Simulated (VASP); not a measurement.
# As2Se (Immm) in VASP: single point with PBE

Aim: the single point of As2Se with PBE.

Everything below comes from runs of VASP 6.6.1. Logs are shortened: lines on timing, memory, paths and dates and some standing lists are left out, and cuts for length are marked.

### Step 1. The cell of the first run

The structure is orthorhombic, space group Immm (No. 71). Conventional cell: a = 2.691 Å, b = 5.084 Å, c = 11.340 Å, α = 90.00°, β = 90.00°, γ = 90.00°. As (site symmetry mm2) has 1 Se at 2.64 Å and 6 As at 2.69 to 2.90 Å within 3.5 Å. Within 3.5 Å of Se (site symmetry mmm) lie 2 As at 2.64 Å and 2 Se at 2.69 Å.

The cell was generated, and may not be a known phase.

### Step 2. Single point, PBE

Contents of INCAR:

```
PREC = Accurate
ENCUT = 500
EDIFF = 1E-6
ISMEAR = 0
SIGMA = 0.2
LREAL = F
LASPH = T
NELM = 120
ALGO = Normal
ISIF = 2
LWAVE = F
LCHARG = T
GGA = PE
LELF = T
LVHAR = T
NBANDS = 15
GGA_COMPAT = F
```

Contents of KPOINTS:

```
Automatic mesh
0
Gamma
  7 7 7
```

Contents of POSCAR:

```
As2Se
1.0
   -1.3455714971      2.5422056285      5.6702090023
    1.3455714971     -2.5422056285      5.6702090023
    1.3455714971      2.5422056285     -5.6702090023
As Se
2 1
Direct
    0.2331335515      0.2331335515      0.0000000000
    0.7668664485      0.7668664485      0.0000000000
    0.0000000000      0.0000000000      0.0000000000
```

Potentials or basis: VASP PAW PBE potentials, release 64 (As, Se).

Run with:

```console
cat potpaw_PBE.64/As/POTCAR potpaw_PBE.64/Se/POTCAR > POTCAR
mpirun -np 1 vasp_std > vasp.out
```

OUTCAR:

```text
PREC = Accurate
   ENCUT = 500
   EDIFF = 1E-6
   ISMEAR = 0
   LREAL = F
   LASPH = T
   NELM = 120
   ISIF = 2
   GGA = PE

 ion  position               nearest neighbor table
   1  0.233  0.233  0.000-   3 2.64   2 2.90   2 2.90   2 2.90   2 2.90
   2  0.767  0.767  0.000-   3 2.64   1 2.90   1 2.90   1 2.90   1 2.90
   3  0.000  0.000  0.000-   1 2.64   2 2.64

  LATTYP: Found a body centered orthorhombic cell.
 ALAT       =     2.6911429942
 B/A-ratio  =     1.8893129306
 C/A-ratio  =     4.2139782349

  Lattice vectors:

 A1 = (  -1.3455714971,   2.5422056285,   5.6702090023)
 A2 = (   1.3455714971,  -2.5422056285,   5.6702090023)
 A3 = (   1.3455714971,   2.5422056285,  -5.6702090023)

Analysis of symmetry for initial positions (statically):
=====================================================================
 Subroutine PRICEL returns:
 Original cell was already a primitive cell.

 Routine SETGRP: Setting up the symmetry group for a
 body centered orthorhombic supercell.

 Subroutine GETGRP returns: Found  8 space group operations
 (whereof  8 operations were pure point group operations)
 out of a pool of  8 trial point group operations.

The static configuration has the point symmetry D_2h.

Analysis of symmetry for dynamics (positions and initial velocities):
=====================================================================
 Subroutine PRICEL returns:
 Original cell was already a primitive cell.

 Routine SETGRP: Setting up the symmetry group for a
 body centered orthorhombic supercell.

 Subroutine GETGRP returns: Found  8 space group operations
 (whereof  8 operations were pure point group operations)
 out of a pool of  8 trial point group operations.

The dynamic configuration has the point symmetry D_2h.

 Subroutine INISYM returns: Found  8 space group operations
 (whereof  8 operations are pure point group operations),
 and found     1 'primitive' translations

----------------------------------------------------------------------------------------

                                     Primitive cell

  volume of cell :      77.5848

  direct lattice vectors                    reciprocal lattice vectors
    -1.345571497  2.542205629  5.670209002     0.000000000  0.196679605  0.088180171
     1.345571497 -2.542205629  5.670209002     0.371589322  0.000000000  0.088180171
     1.345571497  2.542205629 -5.670209002     0.371589322  0.196679605  0.000000000

  length of vectors
     6.358037609  6.358037609  6.358037609     0.215542594  0.381908846  0.420430126

  position of ions in fractional coordinates (direct lattice)
     0.233133552  0.233133552  0.000000000
     0.766866448  0.766866448  0.000000000
     0.000000000  0.000000000  0.000000000

  ion indices of the primitive-cell ions
   primitive index   ion index
                 1           1
                 2           2
                 3           3

----------------------------------------------------------------------------------------

 KPOINTS: Automatic mesh

Automatic generation of k-mesh.
 Grid dimensions read from file:
 generate k-points for:    7    7    7

 Generating k-lattice:

  Cartesian coordinates                     Fractional coordinates (reciprocal lattice)
     0.000000000  0.028097086  0.012597167     0.142857143  0.000000000  0.000000000
     0.053084189  0.000000000  0.012597167     0.000000000  0.142857143  0.000000000
     0.053084189  0.028097086  0.000000000     0.000000000  0.000000000  0.142857143

  Length of vectors
     0.030791799  0.054558407  0.060061447

  Shift w.r.t. Gamma in fractional coordinates (k-lattice)
     0.000000000  0.000000000  0.000000000

 Subroutine IBZKPT returns following result:
 ===========================================

 Found     64 irreducible k-points:

 Following reciprocal coordinates:
            Coordinates               Weight
  0.000000  0.000000  0.000000      1.000000
  0.142857  0.000000  0.000000      4.000000
  0.285714  0.000000 -0.000000      4.000000
  0.428571  0.000000 -0.000000      4.000000
 -0.000000  0.142857  0.000000      4.000000
  0.142857  0.142857  0.000000      8.000000
[... 16 lines left out ...]
 -0.428571  0.428571  0.000000      4.000000
 -0.285714  0.428571  0.000000      8.000000
 [... further k-points ...]
   k-points           NKPTS =     64   k-points in BZ     NKDIM =     64   number of bands    NBANDS=     15
   number of dos      NEDOS =    301   number of ions     NIONS =      3
   total plane-waves  NPLWV = 110592
   dimension x,y,z NGX =    48 NGY =   48 NGZ =   48
   dimension x,y,z NGXF=    96 NGYF=   96 NGZF=   96
   ions per type =               2   1
   NGX,Y,Z   is equivalent  to a cutoff of  12.55, 12.55, 12.55 a.u.
   NGXF,Y,Z  is equivalent  to a cutoff of  25.10, 25.10, 25.10 a.u.
 SYSTEM =  unknown system
   PREC   = accura    normal or accurate (medium, high low for compatibility)
   ISTART =      0    job   : 0-new  1-cont  2-samecut
   ICHARG =      2    charge: 1-file 2-atom 10-const
   ISPIN  =      1    spin polarized calculation?
   LNONCOLLINEAR =      F non collinear calculations
   LSORBIT =      F    spin-orbit coupling
   LASPH  =      T    aspherical Exc in radial PAW
   ENCUT  =  500.0 eV  36.75 Ry    6.06 a.u.  11.59 11.59 11.59*2*pi/ulx,y,z
   NELM   =    120;   NELMIN=  2; NELMDL= -5     # of ELM steps
   EDIFF  = 0.1E-05   stopping-criterion for ELM
   LREAL  =      F    real-space projection
   EDIFFG = 0.1E-04   stopping-criterion for IOM
   NSW    =      0    number of steps for IOM
   IBRION =     -1    ionic relax: 0-MD 1-quasi-New 2-CG
   NFREE  =      0    steps in history (QN), initial steepest desc. (CG)
   ISIF   =      2    stress and relaxation
   ISYM   =      2    0-nonsym 1-usesym 2-fastsym
   POTIM  = 0.5000    time-step for ionic-motion
   TEBEG  =    0.0;   TEEND  =   0.0 temperature during run
   PSTRESS=    0.0 pullay stress
   NELECT =      16.0000    total number of electrons
   NUPDOWN=      -1.0000    fix difference up-down
   EMIN   =  10.00;   EMAX   =-10.00  energy-range for DOS
   EFERMI =   0.00;   METHOD = LEGACY
   ISMEAR =     0;   SIGMA  =   0.20  broadening in eV -4-tet -1-fermi 0-gaus
   EFERMI_NEDOS =   21; number of points for ismear=-14 and -15
   IALGO  =     38    algorithm
   IMIX   =      4    mixing-type and parameters
     AMIX     =   0.40;   BMIX     =  1.00
     AMIX_MAG =   1.60;   BMIX_MAG =  1.00
  volume/ion in A,a.u.               =      25.86       174.52
  Fermi-wavevector in a.u.,A,eV,Ry     =   0.967214  1.827770 12.728295  0.935503
  Thomas-Fermi vector in A             =   2.097081
   LORBIT       =      0    0 simple, 1 ext, 2 COOP (PROOUT), +10 PAW based schemes
   GGA     = PE    functional components
   LHFCALC =     F    Hartree Fock is set to
   AEXX    =    0.0000 exact exchange contribution
   IVDW    =     0    specifies the selected vdW correction
   LEPSILON=     F    determine dielectric tensor
   LRPA    =     F    only Hartree local field effects (RPA)
 non-spin polarized calculation
 Gauss-broadening in eV      SIGMA  =   0.20
  energy-cutoff  :      500.00
  volume of cell :       77.58
 maximum number of plane-waves:      1993
   NGX = 23   NGY = 23   NGZ = 23

 number of electron      15.9999999 magnetization

 Free energy of the ion-electron system (eV)
  ---------------------------------------------------
  ext. energy  EPLUGINS =         0.00000000
  ---------------------------------------------------
  free energy    TOTEN  =       -11.97032197 eV

  energy without entropy =      -11.95380829  energy(sigma->0) =      -11.96206513

 E-fermi :   3.4505     XC(G=0):  -8.9473

 val. band max:        3.3979104903   @ k =  -0.2857   0.4286   0.1429
 cond. band min:       3.4801837621   @ k =  -0.2857   0.4286   0.0000
 fundamental gap:      0.0822732718
 Fermi energy:         3.4504853606

 k-point     1 :       0.0000    0.0000    0.0000
  band No.  band energies     occupation
      1     -11.7516      2.00000
      2      -9.4902      2.00000
      3      -7.2163      2.00000
      4      -2.4075      2.00000
      5      -2.1744      2.00000
      6       0.4873      2.00000
      7       2.9250      1.99980
      8       4.7059      0.00000
      9       7.2980      0.00000
     10       7.8531      0.00000
     11       8.2248      0.00000
     12       8.2366      0.00000
     13      11.3326      0.00000
     14      11.4163      0.00000
     15      11.8185      0.00000

 k-point     2 :       0.1429    0.0000    0.0000
  band No.  band energies     occupation
      1     -11.6894      2.00000
      2      -9.4918      2.00000
      3      -7.4995      2.00000
      4      -2.5610      2.00000
      5      -1.3886      2.00000
      6       0.3718      2.00000
      7       2.7330      2.00000
      8       4.7147      0.00000
      9       7.2762      0.00000
     10       7.7060      0.00000
     11       8.3293      0.00000
     12       8.3639      0.00000
     13      10.5444      0.00000
     14      11.1071      0.00000
     15      11.8995      0.00000

 k-point     3 :       0.2857    0.0000   -0.0000
  band No.  band energies     occupation
      1     -11.5333      2.00000
      2      -9.4832      2.00000
      3      -8.0850      2.00000
      4      -2.4128      2.00000
      5      -0.0389      2.00000
      6       0.2619      2.00000
      7       2.1410      2.00000
      8       4.8791      0.00000
      9       6.2945      0.00000
     10       7.2389      0.00000
     11       8.7078      0.00000
     12       9.2045      0.00000
     13       9.7744      0.00000
     14      10.5583      0.00000
     15      12.1652      0.00000

 k-point     4 :       0.4286    0.0000   -0.0000
  band No.  band energies     occupation
      1     -11.3856      2.00000
      2      -9.4464      2.00000
      3      -8.5535      2.00000
      4      -2.2088      2.00000
      5       0.2441      2.00000
      6       0.9440      2.00000
      7       2.3319      2.00000
      8       4.2201      0.00000
      9       5.0723      0.00000
     10       7.2165      0.00000
     11       9.1923      0.00000
     12       9.4473      0.00000
     13       9.9234      0.00000
     14      10.6864      0.00000
     15      12.3121      0.00000
[... 307 lines left out ...]
 k-point    22 :       0.4286    0.4286    0.0000
  band No.  band energies     occupation
      1      -8.7488      2.00000
      2      -6.4550      2.00000
      3      -5.2356      2.00000
      4      -2.6057      2.00000
      5      -1.5608      2.00000
      6      -0.9251      2.00000
      7       0.5949      2.00000
      8       2.3860      2.00000
      9       3.9357      0.00060
     10       5.3649      0.00000
     11       5.5692      0.00000
     12       7.2900      0.00000
     13       8.6075      0.00000
     14       9.8135      0.00000
     15      10.5658      0.00000

 k-point    23 :      -0.4286    0.4286    0.0000
  band No.  band energies     occupation
      1      -8.7959      2.00000
      2      -6.0328      2.00000
      3      -5.6584      2.00000
      4      -2.3834      2.00000
      5      -1.9352      2.00000
      6      -0.6908      2.00000
      7       0.4292      2.00000
      8       2.4464      2.00000
      9       4.1900      0.00000
     10       4.8101      0.00000
     11       6.1863      0.00000
     12       7.1623      0.00000
     13       8.5761      0.00000
     14       9.9179      0.00000
     15      10.5773      0.00000

 k-point    24 :      -0.2857    0.4286    0.0000
  band No.  band energies     occupation
      1      -8.8509      2.00000
      2      -6.1161      2.00000
      3      -5.5631      2.00000
      4      -2.2521      2.00000
      5      -1.8929      2.00000
      6      -0.1766      2.00000
      7       0.3378      2.00000
      8       2.5474      2.00000
      9       3.4802      0.83367
     10       4.3843      0.00000
     11       5.7944      0.00000
     12       6.9207      0.00000
     13       8.8775      0.00000
     14      10.0078      0.00000
     15      10.5579      0.00000

 [... further k-points ...]

------------------------ aborting loop because EDIFF is reached ----------------------------------------

  FORCE on cell =-STRESS in cart. coord.  units (eV):
  Direction    XX          YY          ZZ          XY          YZ          ZX
  --------------------------------------------------------------------------------------
  -------------------------------------------------------------------------------------
  Total        0.0370180      0.2103901      0.3720282      0.0000000      0.0000000      0.0000000
  in kB        0.7644473      4.3446951      7.6826312      0.0000000      0.0000000      0.0000000
  external PRESSURE =       4.2639245 kB  Pullay stress =       0.0000000 kB

 VOLUME and BASIS-vectors are now :
 -----------------------------------------------------------------------------
  energy-cutoff  :      500.00
  volume of cell :       77.58
      direct lattice vectors                 reciprocal lattice vectors
    -1.345571497  2.542205629  5.670209002     0.000000000  0.196679605  0.088180171
     1.345571497 -2.542205629  5.670209002     0.371589322  0.000000000  0.088180171
     1.345571497  2.542205629 -5.670209002     0.371589322  0.196679605  0.000000000

 POSITION                                       TOTAL-FORCE (eV/Angst)
 -----------------------------------------------------------------------------------
      0.00000      0.00000      2.64383        -0.000000     -0.000000      0.007391
      0.00000      0.00000      8.69659         0.000000      0.000000     -0.007391
      0.00000      0.00000      0.00000        -0.000000      0.000000      0.000000
 -----------------------------------------------------------------------------------
    total drift:                                0.000000     -0.000000      0.000000

  FREE ENERGIE OF THE ION-ELECTRON SYSTEM (eV)
  ---------------------------------------------------
  free  energy   TOTEN  =       -11.9703219668 eV

  energy  without entropy=      -11.9538082919  energy(sigma->0) =      -11.96206513
```

Run time: 3.1 min. Hardware: 1 thread of Intel Xeon (Emerald Rapids), shared host; peak memory 0.35 GiB.

Results:

| Quantity | Value |
| --- | --- |
| Free energy | -11.9703 eV |
| Pressure | 0.4 GPa |
| Largest force | 0.007 eV/Å |
| Band gap on the k mesh | zero (bands 8 and 9 overlap by 3.26 eV) |

Forces in eV/Å, atoms in the order of the input:
```
As   0.000  0.000  0.007
As   0.000  0.000 -0.007
Se   0.000  0.000  0.000
```

Stress tensor (GPa, compression positive):
```
0.08 0.00 0.00
0.00 0.43 0.00
0.00 0.00 0.77
```

Levels at points of the mesh, in eV from the Fermi level:
```
           k point  band 3  band 4  band 5  band 6  band 7  band 8  band 9  band 10  band 11  band 12
(0.00, 0.00, 0.00)  -10.67   -5.86   -5.62   -2.96   -0.53    1.26    3.85     4.40     4.77     4.79
```

The gap in the log of VASP goes by the Fermi energy; the results here count the filled bands.